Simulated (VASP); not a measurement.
# PtS2 (P-3m1) in VASP: a series of runs

PtS2 is run at these levels: PBEsol; tasks: single point, relaxation of cell and atoms.

Everything below comes from runs of VASP 6.6.1. Logs are shortened: lines on timing, memory, paths and dates and some standing lists are left out, and cuts for length are marked.

### 1 The cell of the first run

Symmetry: P-3m1, No. 164, trigonal system. Conventional cell: a = 3.571 Å, b = 3.571 Å, c = 4.768 Å, α = 90.00°, β = 90.00°, γ = 120.00°. Pt (site symmetry -3m) has 6 S at 2.38 Å within 3.1 Å. Within 3.2 Å of S (site symmetry 3m) lie 3 Pt at 2.38 Å and 6 S at 3.15 to 3.16 Å.

### 2 Single point, PBEsol, non-collinear spin, zero start, spin-orbit coupling

Contents of INCAR:

```
  PREC = Accurate
  ENCUT = 520
  EDIFF = 1E-6
  ISMEAR = 0
  SIGMA = 0.02
  LREAL = F
  LASPH = T
  NELM = 150
  ALGO = Normal
  ISIF = 2
  LWAVE = F
  LCHARG = F
  MAGMOM = 0 0 0 0 0 0 0 0 0
  LORBIT = 11
  LSORBIT = T
  GGA_COMPAT = F
  LORBMOM = T
  LMAXMIX = 4
  GGA = PS
  NBANDS = 35
```

Contents of KPOINTS:

```
regular mesh
0
Gamma
  12 12 8
```

Contents of POSCAR:

```
PtS2
1.0
    3.5713268725      0.0000000001      0.0000000000
   -1.7856634363      3.0928597968      0.0000000000
    0.0000000000      0.0000000000      4.7682758052
Pt S
1 2
Direct
    0.0000000000      0.0000000000      0.0000000000
    0.3333333333      0.6666666667      0.2509462046
    0.6666666667      0.3333333333      0.7490537954
```

Potentials or basis: VASP PAW PBE potentials, release 64 (Pt, S).

Launch:

```bash
cat potpaw_PBE.64/Pt/POTCAR potpaw_PBE.64/S/POTCAR > POTCAR
mpirun -np 1 vasp_ncl > vasp.out
```

OUTCAR:

```text
PREC = Accurate
   ENCUT = 520
   EDIFF = 1E-6
   ISMEAR = 0
   LREAL = F
   LASPH = T
   NELM = 150
   ISIF = 2
   LORBIT = 11
   LSORBIT = T
   GGA = PS

 ion  position               nearest neighbor table
   1  0.000  0.000  0.000-   2 2.38   3 2.38   3 2.38   2 2.38   3 2.38   2 2.38
   2  0.333  0.667  0.251-   1 2.38   1 2.38   1 2.38
   3  0.667  0.333  0.749-   1 2.38   1 2.38   1 2.38

  LATTYP: Found a hexagonal cell.
 ALAT       =     3.5713268725
 C/A-ratio  =     1.3351552449

  Lattice vectors:

 A1 = (   3.5713268725,   0.0000000001,   0.0000000000)
 A2 = (  -1.7856634363,   3.0928597968,   0.0000000000)
 A3 = (   0.0000000000,   0.0000000000,   4.7682758052)

Analysis of symmetry for initial positions (statically):
=====================================================================
 Subroutine PRICEL returns:
 Original cell was already a primitive cell.

 Routine SETGRP: Setting up the symmetry group for a
 hexagonal supercell.

 Subroutine GETGRP returns: Found 12 space group operations
 (whereof 12 operations were pure point group operations)
 out of a pool of 24 trial point group operations.

The static configuration has the point symmetry D_3d.

Analysis of symmetry for dynamics (positions and initial velocities):
=====================================================================
 Subroutine PRICEL returns:
 Original cell was already a primitive cell.

 Routine SETGRP: Setting up the symmetry group for a
 hexagonal supercell.

 Subroutine GETGRP returns: Found 12 space group operations
 (whereof 12 operations were pure point group operations)
 out of a pool of 24 trial point group operations.

The dynamic configuration has the point symmetry D_3d.

Analysis of structural, dynamic, and magnetic symmetry:
=====================================================================
 Subroutine PRICEL returns:
 Original cell was already a primitive cell.

 Routine SETGRP: Setting up the symmetry group for a
 hexagonal supercell.

 Subroutine GETGRP returns: Found 12 space group operations
 (whereof 12 operations were pure point group operations)
 out of a pool of 24 trial point group operations.

The overall configuration has the point symmetry D_3d.

 Subroutine INISYM returns: Found 12 space group operations
 (whereof 12 operations are pure point group operations),
 and found     1 'primitive' translations

[... 1069 lines left out ...]
 -----------------------------------------------------------------------------------
      0.00000      0.00000      0.00000        -0.000000      0.000000     -0.000000
     -0.00000      2.06191      1.19658        -0.000000      0.000000      0.008379
      1.78566      1.03095      3.57170         0.000000     -0.000000     -0.008379
 -----------------------------------------------------------------------------------
    total drift:                                0.000000     -0.000000     -0.000000

  FREE ENERGIE OF THE ION-ELECTRON SYSTEM (eV)
  ---------------------------------------------------
  free  energy   TOTEN  =       -17.3811464640 eV

  energy  without entropy=      -17.3811464640  energy(sigma->0) =      -17.38114646

 orbital moment (x)

 # of ion     p       d       tot
 ----------------------------------------
  1         0.000   0.000   0.000
  2         0.000   0.000   0.000
  3         0.000   0.000   0.000
 ----------------------------------------
            0.000   0.000   0.000

 orbital moment (y)

 # of ion     p       d       tot
 ----------------------------------------
  1        -0.000  -0.000  -0.000
  2         0.000   0.000   0.000
  3         0.000   0.000   0.000
 ----------------------------------------
            0.000  -0.000  -0.000

 orbital moment (z)

 # of ion     p       d       tot
 ----------------------------------------
  1         0.000   0.000   0.000
  2         0.000   0.000   0.000
  3         0.000   0.000   0.000
 ----------------------------------------
            0.000   0.000   0.000

 Spin-Orbit-Coupling matrix elements

 Ion:    1  E_soc:     -0.7652733
 l=   1
     0.0000000    -0.0351450    -0.0372081
    -0.0351450     0.0000000    -0.0351450
    -0.0372081    -0.0351450     0.0000000
 l=   2
     0.0000000    -0.0205176     0.0000000    -0.0205176    -0.0691520
    -0.0205176     0.0000000    -0.0496880    -0.0245400    -0.0205176
     0.0000000    -0.0496880     0.0000000    -0.0496880     0.0000000
    -0.0205176    -0.0245400    -0.0496880     0.0000000    -0.0205176
    -0.0691520    -0.0205176     0.0000000    -0.0205176     0.0000000
 l=   3
     0.0000000     0.0000000     0.0000000     0.0000000     0.0000000     0.0000000     0.0000000
     0.0000000     0.0000000     0.0000000     0.0000000     0.0000000     0.0000000     0.0000000
     0.0000000     0.0000000     0.0000000     0.0000000     0.0000000     0.0000000     0.0000000
     0.0000000     0.0000000     0.0000000     0.0000000     0.0000000     0.0000000     0.0000000
[... 29 lines left out ...]
 l=   2
     0.0000000     0.0000000     0.0000000     0.0000000     0.0000000
     0.0000000     0.0000000     0.0000000     0.0000000     0.0000000
     0.0000000     0.0000000     0.0000000     0.0000000     0.0000000
     0.0000000     0.0000000     0.0000000     0.0000000     0.0000000
     0.0000000     0.0000000     0.0000000     0.0000000     0.0000000
 l=   3
     0.0000000     0.0000000     0.0000000     0.0000000     0.0000000     0.0000000     0.0000000
     0.0000000     0.0000000     0.0000000     0.0000000     0.0000000     0.0000000     0.0000000
     0.0000000     0.0000000     0.0000000     0.0000000     0.0000000     0.0000000     0.0000000
     0.0000000     0.0000000     0.0000000     0.0000000     0.0000000     0.0000000     0.0000000
     0.0000000     0.0000000     0.0000000     0.0000000     0.0000000     0.0000000     0.0000000
     0.0000000     0.0000000     0.0000000     0.0000000     0.0000000     0.0000000     0.0000000
     0.0000000     0.0000000     0.0000000     0.0000000     0.0000000     0.0000000     0.0000000

 total charge

# of ion       s       p       d       tot
------------------------------------------
    1        0.699   0.806   7.974   9.479
    2        1.359   2.248   0.000   3.607
    3        1.359   2.248   0.000   3.607
--------------------------------------------------
tot          3.416   5.303   7.974  16.693

 magnetization (x)

# of ion       s       p       d       tot
------------------------------------------
    1        0.000   0.000   0.000   0.000
    2        0.000   0.000   0.000   0.000
    3        0.000   0.000   0.000   0.000
--------------------------------------------------
tot          0.000   0.000   0.000   0.000

 magnetization (y)

# of ion       s       p       d       tot
------------------------------------------
    1        0.000  -0.000   0.000   0.000
    2        0.000   0.000   0.000   0.000
    3        0.000   0.000   0.000   0.000
--------------------------------------------------
tot          0.000  -0.000   0.000   0.000

 magnetization (z)

# of ion       s       p       d       tot
------------------------------------------
    1       -0.000   0.000   0.000  -0.000
    2        0.000   0.000   0.000   0.000
    3        0.000   0.000   0.000   0.000
--------------------------------------------------
tot         -0.000   0.000   0.000  -0.000
```

OSZICAR:

```text
N       E                     dE             d eps       ncg     rms          rms(c)
DAV:   1     0.118501571843E+03    0.11850E+03   -0.10199E+04  9178   0.114E+03
DAV:   2    -0.112081014735E+02   -0.12971E+03   -0.12245E+03 10750   0.238E+02
DAV:   3    -0.186457557584E+02   -0.74377E+01   -0.73049E+01 11400   0.549E+01
DAV:   4    -0.187568826837E+02   -0.11113E+00   -0.11094E+00 11371   0.757E+00
DAV:   5    -0.187588689270E+02   -0.19862E-02   -0.19857E-02 11278   0.101E+00    0.203E+01
DAV:   6    -0.176428641560E+02    0.11160E+01   -0.53605E+00  9612   0.254E+01    0.134E+01
DAV:   7    -0.174145447665E+02    0.22832E+00   -0.10614E+00  9586   0.114E+01    0.638E+00
DAV:   8    -0.173894645042E+02    0.25080E-01   -0.80022E-02 10801   0.171E+00    0.240E+00
DAV:   9    -0.173814319656E+02    0.80325E-02   -0.10173E-02 10706   0.115E+00    0.562E-01
DAV:  10    -0.173811112482E+02    0.32072E-03   -0.28449E-03 11143   0.399E-01    0.171E-01
DAV:  11    -0.173811395636E+02   -0.28315E-04   -0.26924E-04 10655   0.126E-01    0.731E-02
DAV:  12    -0.173811458815E+02   -0.63179E-05   -0.11347E-05 11195   0.352E-02    0.284E-02
DAV:  13    -0.173811464640E+02   -0.58250E-06   -0.17306E-06 10294   0.113E-02
   1 F= -.17381146E+02 E0= -.17381146E+02  d E =-.120038E-11  mag=     0.0000     0.0000     0.0000
```

stdout:

```text
POSCAR found type information on POSCAR PtS
 POSCAR found :  2 types and       3 ions
 scaLAPACK will be used
 -----------------------------------------------------------------------------
|                                                                             |
|                                                                             |
|     You enforced a specific xc type in the INCAR file but a different       |
|     I HOPE YOU KNOW WHAT YOU ARE DOING!                                     |
|                                                                             |
 -----------------------------------------------------------------------------

 LDA part: xc-table for (Slater+PW92), standard interpolation
 POSCAR, INCAR and KPOINTS ok, starting setup
 FFT: planning ... GRIDC
 FFT: planning ... GRID_SOFT
 FFT: planning ... GRID
 WAVECAR not read
 entering main loop
```

Run time: 3 min. Hardware: 1 thread of Intel Xeon 6975P-C (Granite Rapids), shared host; peak memory 0.51 GiB.

Results:

| Property | Result |
| --- | --- |
| Free energy | -17.3811 eV |
| Pressure | 0.0 GPa |
| Largest force | 0.008 eV/Å |
| Net moment | 0.00 μB per cell |
| Valence electrons inside the program's atomic spheres | Pt 9.48; S 3.61 |

Forces in eV/Å, atoms in the order of the input:
```
Pt   0.000  0.000  0.000
S    0.000  0.000  0.008
S    0.000  0.000 -0.008
```

Moments on the atoms (μB; x, y, z):
```
Pt  0.00 0.00 0.00
S   0.00 0.00 0.00
S   0.00 0.00 0.00
```

Caveat: the PAW data sets were made with another functional, which shifts forces and pressure a little.

### 3 Relaxation of cell and atoms, PBEsol

This run uses another cell than the first one, of 18.26 Å³/atom.

Contents of INCAR:

```
ALGO = Normal ; EDIFF = 1E-7
EDIFFG = -0.005 ; ENCUT = 570
GGA = PS ; GGA_COMPAT = False
IBRION = 2 ; ISIF = 3
ISMEAR = 0 ; LASPH = True
LCHARG = False ; LREAL = False
LWAVE = False ; NELM = 120
NELMIN = 4 ; NSW = 100
PREC = Accurate ; SIGMA = 0.02
```

Contents of KPOINTS:

```
k-points
0
Gamma
  12 12 8
```

Contents of POSCAR:

```
PtS2
1.0
    3.5431995404      0.0000000000      0.0000000000
   -1.7715997703      3.0685008127      0.0000000000
    0.0000000000      0.0000000000      5.0388000919
Pt S
1 2
Direct
    0.0000000000      0.0000000000      0.0000000000
    0.3333333333      0.6666666667      0.2500000000
    0.6666666667      0.3333333333      0.7500000000
```

Potentials or basis: VASP PAW PBE potentials, release 64 (Pt_sv_GW, S).

Launch:

```bash
cat potpaw_PBE.64/Pt_sv_GW/POTCAR potpaw_PBE.64/S/POTCAR > POTCAR
mpirun -np 1 vasp_std > vasp.out
```

Run time: 20 min. Hardware: 1 thread of Intel Xeon 6975P-C (Granite Rapids), shared host; peak memory 0.33 GiB.

Results (log left out):

```yaml
Free_energy: -16.9867 eV
Relaxed_volume: 17.45 Å³/atom
Relaxed_cell: a = 3.565 Å, b = 3.565 Å, c = 4.755 Å, α = 90.00°, β = 90.00°, γ = 120.00°
Space_group_after_relaxing_to_0.1_Å: P-3m1 (No. 164)
Energy_gained_by_relaxing: 12.5 meV/atom
Ionic_steps: 30
Pressure_after_relaxing: 0.0 GPa
Band_gap_on_the_k_mesh: 0.23 eV (least direct gap 0.67 eV)
```

Stress tensor (GPa, compression positive):
```
 0.04  0.00  0.00
 0.00  0.04  0.00
 0.00  0.00 -0.04
```

The path:
| step | energy change (eV) | largest force (eV/Å) | pressure (GPa) | volume (Å³) |
| --- | --- | --- | --- | --- |
| 1 | 0.0000 | 0.5842 | -3.44 | 54.78 |
| 2 | 0.0216 | 0.5758 | 7.43 | 51.73 |
| 3 | -0.0228 | 0.1291 | 0.75 | 53.48 |
| 4 | -0.0324 | 0.0351 | 0.16 | 53.70 |
| 5 | -0.0342 | 0.0301 | -0.25 | 53.85 |
| 6 | -0.0342 | 0.0267 | -0.23 | 53.84 |
| 7 | -0.0345 | 0.0660 | 0.12 | 53.65 |
| 8 | -0.0345 | 0.0840 | 0.30 | 53.57 |
| 9 | -0.0346 | 0.0854 | 0.32 | 53.54 |
| 10 | -0.0348 | 0.0893 | 0.33 | 53.45 |
| 11 | -0.0353 | 0.0973 | 0.36 | 53.27 |
| 12 | -0.0359 | 0.1134 | 0.45 | 52.92 |
| 13 | -0.0365 | 0.0436 | -0.20 | 53.01 |
| 14 | -0.0365 | 0.0361 | -0.28 | 53.02 |
| 15 | -0.0368 | 0.0233 | -0.24 | 52.95 |
| 16 | -0.0371 | 0.0135 | -0.17 | 52.74 |
| 17 | -0.0371 | 0.0158 | 0.14 | 52.62 |
| 18 | -0.0372 | 0.0073 | 0.07 | 52.66 |
| 19 | -0.0372 | 0.0115 | 0.04 | 52.64 |
| 20 | -0.0373 | 0.0191 | 0.02 | 52.60 |
| 21 | -0.0372 | 0.0344 | -0.02 | 52.53 |
| 22 | -0.0373 | 0.0237 | 0.00 | 52.58 |
| 23 | -0.0373 | 0.0118 | -0.08 | 52.56 |
| 24 | -0.0373 | 0.0021 | -0.19 | 52.54 |
| 25 | -0.0374 | 0.0021 | -0.18 | 52.52 |
| 26 | -0.0374 | 0.0020 | -0.09 | 52.45 |
| 27 | -0.0374 | 0.0019 | 0.05 | 52.32 |
| 28 | -0.0374 | 0.0019 | -0.02 | 52.37 |
| 29 | -0.0374 | 0.0019 | -0.01 | 52.35 |
| 30 | -0.0374 | 0.0020 | 0.01 | 52.34 |

Final structure:
```yaml
crystal:
  lattice:
    - [3.56489, 0.00000, 0.00000]
    - [-1.78245, 3.08729, 0.00000]
    - [0.00000, 0.00000, 4.75532]
  atoms:
    - { symbol: Pt, position: [0.00000, 0.00000, 0.00000] }
    - { symbol: S, position: [0.33333, 0.66667, 0.25206] }
    - { symbol: S, position: [0.66667, 0.33333, 0.74794] }
```

Levels at points of the mesh, in eV from the valence-band top:
```csv
k point,band 11,band 12,band 13,band 14,band 15,band 16,band 17,band 18,band 19
"(0.00, 0.00, 0.00)",-4.24,-2.41,-1.50,-1.50,0.00,1.44,1.44,3.73,5.05
"(0.50, 0.00, 0.00)",-3.95,-3.91,-3.56,-3.47,-2.88,0.92,2.38,5.22,6.18
"(0.00, 0.00, 0.50)",-4.29,-3.20,-1.94,-1.94,-1.42,2.37,2.37,5.19,6.82
"(0.50, 0.00, 0.50)",-3.61,-3.59,-3.20,-3.19,-1.55,1.03,1.78,4.82,5.02
```

Caveat: the PAW data sets were made with another functional, which shifts forces and pressure a little; spin-orbit coupling is left out, which moves the levels of the heavy elements. A k mesh can miss the band edges.
